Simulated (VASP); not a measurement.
Write the native input for VASP 6.6.1 that does the following.

```yaml
Task: single point
Functional: PBEsol
Dispersion: D4
Potentials_or_basis: VASP PAW PBE potentials, release 64 (Ta_pv)
Cutoff: 500 eV
k_mesh: 18 × 18 × 18
Occupations: gaussian, width 0.1 eV
Spin: no spin polarisation
Dipole_correction: no
Further_INCAR_settings: ALGO = Normal; EDIFF = 1e-06; NBANDS = 12
```

The structure of Ta lies in POSCAR:

```
Ta
1.0
   -1.6358967564      1.6358967564      1.6358967564
    1.6358967564     -1.6358967564      1.6358967564
    1.6358967564      1.6358967564     -1.6358967564
Ta
1
Direct
    0.0000000000      0.0000000000      0.0000000000
```

One way to write it, as run:

INCAR

```
PREC = Accurate ; ENCUT = 500
EDIFF = 1E-6 ; ISMEAR = 0
SIGMA = 0.1 ; LREAL = F
LASPH = T ; NELM = 120
ALGO = Normal ; ISIF = 2
LWAVE = F ; LCHARG = T
GGA = PS ; IVDW = 13
LELF = T ; LVHAR = T
NBANDS = 12 ; GGA_COMPAT = F
```

KPOINTS

```
Automatic mesh
0
Gamma
  18 18 18
```

Potentials or basis: VASP PAW PBE potentials, release 64 (Ta_pv).

Launch:

```console
$ cat potpaw_PBE.64/Ta_pv/POTCAR > POTCAR
$ mpirun -np 1 vasp_std > vasp.out
```

It gave:

* Pressure: 0.2 GPa
* Band gap on the k mesh: zero (an odd number of electrons rules out a gap without spin polarisation)
* Dispersion energy per atom: -0.191 eV

Caveat: the PAW data sets were made with another functional, which shifts forces and pressure a little; spin-orbit coupling is left out, which moves the levels of the heavy elements.

It took 21 s on 1 thread of Intel Xeon 8481C (shared host), peak memory 0.17 GiB.
